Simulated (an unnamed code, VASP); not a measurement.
## One calculation of Cr, two programs

File INCAR:

```
PREC = Accurate ; ENCUT = 520
EDIFF = 1E-7 ; ISMEAR = -1
SIGMA = 0.03 ; LREAL = F
LASPH = T ; NELM = 150
ALGO = Normal ; ISIF = 2
LWAVE = F ; LCHARG = F
ISPIN = 2 ; MAGMOM = 3 -3 3 -3
LORBIT = 11 ; LMAXMIX = 4
GGA = CA ; NBANDS = 36
```

KPOINTS

```
Automatic mesh
0
Gamma
  6 10 6
```

File POSCAR:

```
Cr
1.0
    0.0000000000      0.0000000000      4.4100000000
    2.7140000000      0.0000000000      0.0000000000
    0.0000000000      4.7007858918      0.0000000000
Cr
4
Direct
    0.2500000000      1.0000000000      0.3333333334
    0.2500000000      0.5000000000      0.8333333334
    0.7500000000      0.5000000000      0.1666666666
    0.7500000000      0.0000000000      0.6666666666
```

Input for the unnamed code:

```yaml
crystal:
  lattice:
    - [0.0, 0.0, 4.41]
    - [2.714, 0.0, 0.0]
    - [0.0, 4.7007858918, 0.0]
  atoms:
    - { symbol: Cr, position: [0.25, 1.0, 0.3333333334], spin: 3.0 }
    - { symbol: Cr, position: [0.25, 0.5, 0.8333333334], spin: -3.0 }
    - { symbol: Cr, position: [0.75, 0.5, 0.1666666666], spin: 3.0 }
    - { symbol: Cr, position: [0.75, 0.0, 0.6666666666], spin: -3.0 }
magnetization:
  spin_polarized: true
kpoints:
  mp_grid: { grid: [6, 10, 6] }
scf:
  occupations: { method: fermi_dirac, width: 0.03 }
  lower_state_search: "off"
hamiltonian:
  xc: lda
  pseudopotentials: { kind: paw }
output:
  forces: true
  stress: true
  eigenvalues: true
  populations: true
```

Alike in both runs: task single point; functional LDA; k mesh 6 × 10 × 6; occupations fermi-dirac, width 0.03 eV; collinear spin.

|  | VASP | unnamed code |
| --- | --- | --- |
| version | VASP 6.6.1 | unnamed code |
| potentials or method | VASP PAW LDA potentials, release 64 (Cr_pv) | PAW with the unnamed code's default frozen-core files, scalar-relativistic |
| plane-wave cutoff (eV) | 520 | 420 |
| valence electrons in the cell | 48 | 56 |

The unnamed code gave:

```
rms of the force components (eV/Å)                            : 0.001
net moment per atom (μB)                                      : 0.00
size of the moment on the site where the two differ most (μB) : 0.60
```

**Question.** What did VASP give for the same quantities?

**Answer.** rms of the force components (eV/Å): 0.005; net moment per atom (μB): 0.00; size of the moment on the site where the two differ most (μB): 0.34.

LDA's correlation is that of Perdew and Zunger in VASP and of Perdew and Wang (1992) in the unnamed code. Site moments also hang on the region over which each program counts them. Atom by atom the forces differ by 0.004 eV/Å (rms over components). VASP's potentials hold 48 valence electrons a cell and the unnamed code's 56, so a difference there can come from the potentials and not from the codes.

Run times:

|  | unnamed code | VASP |
| --- | --- | --- |
| wall time | 14 s | not given |
| run on | 2 threads | 1 core |
| processor | Arm Neoverse V1 | Intel Xeon Platinum 8488C (Sapphire Rapids) |
| launch command | `dft run input.yaml --threads 2 --pin off --max-ram 6144MiB --backend cpu --events-out ev --progress --plain --runs-dir out` | `mpirun -np 1 vasp_std > vasp.out` |

Each run was timed once on a host shared with other jobs, which can slow it. A time includes anything else that the run computed. The unnamed code was a development build.
